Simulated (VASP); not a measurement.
CdIr:

```
CELL_PARAMETERS angstrom
5.34530 0.00000 0.00000
-2.67265 4.62916 0.00000
0.00000 0.00000 4.31268
ATOMIC_POSITIONS crystal
Cd 0.50000 0.00000 0.00000
Cd 0.50000 0.50000 0.00000
Cd 0.00000 0.50000 0.00000
Ir 0.00000 0.00000 0.00000
Ir 0.33333 0.66667 0.50000
Ir 0.66667 0.33333 0.50000
```

```yaml
Program: VASP 6.6.1
Task: relaxation of cell and atoms
Functional: PBE
Potentials_or_basis: VASP PAW PBE potentials, release 64 (Cd_sv_GW, Ir_sv_GW)
Cutoff: 630 eV
k_mesh: 6 × 6 × 4
Occupations: gaussian, width 0.1 eV
Spin: no spin polarisation
```

At the start: pressure 20.2 GPa; volume 17.79 Å³/atom.

**Question.** Where does the relaxation end?

**Answer.** Over 4 steps the energy falls by 126.2 meV/atom and the volume is 20.04 Å³/atom (+12.7 %); space group P6/mmm (No. 191, to 0.1 Å) before and after.

The path:
```csv
step,energy change (eV),largest force (eV/Å),pressure (GPa),volume (Å³)
1,0.0000,0.0000,20.25,106.71
2,0.6869,0.0000,-14.98,145.32
3,-0.7558,0.0000,-0.78,120.83
4,-0.7575,0.0000,-0.15,120.23
```

Final structure:
```cif
data_structure
_symmetry_space_group_name_H-M 'P 1'
_symmetry_Int_Tables_number 1
_cell_length_a 5.5495
_cell_length_b 5.5495
_cell_length_c 4.5078
_cell_angle_alpha 90.000
_cell_angle_beta 90.000
_cell_angle_gamma 120.000
_cell_volume 120.23
loop_
_atom_site_label
_atom_site_type_symbol
_atom_site_fract_x
_atom_site_fract_y
_atom_site_fract_z
_atom_site_occupancy
Cd1 Cd 0.50000 0.00000 0.00000 1
Cd2 Cd 0.50000 0.50000 0.00000 1
Cd3 Cd 0.00000 0.50000 0.00000 1
Ir1 Ir 0.00000 0.00000 0.00000 1
Ir2 Ir 0.33333 0.66667 0.50000 1
Ir3 Ir 0.66667 0.33333 0.50000 1
```

Caveat: the k points lie up to 0.35 Å⁻¹ apart in the final cell, too coarse for converged energies and pressures of a metal.

Timing: the PBE cell relaxation behind this (6 atoms in its input) took 28 min (wall time) on one MPI rank of Intel Xeon Platinum 8488C (Sapphire Rapids). Command: `mpirun -np 1 vasp_std > vasp.out`. The host was shared with other jobs.
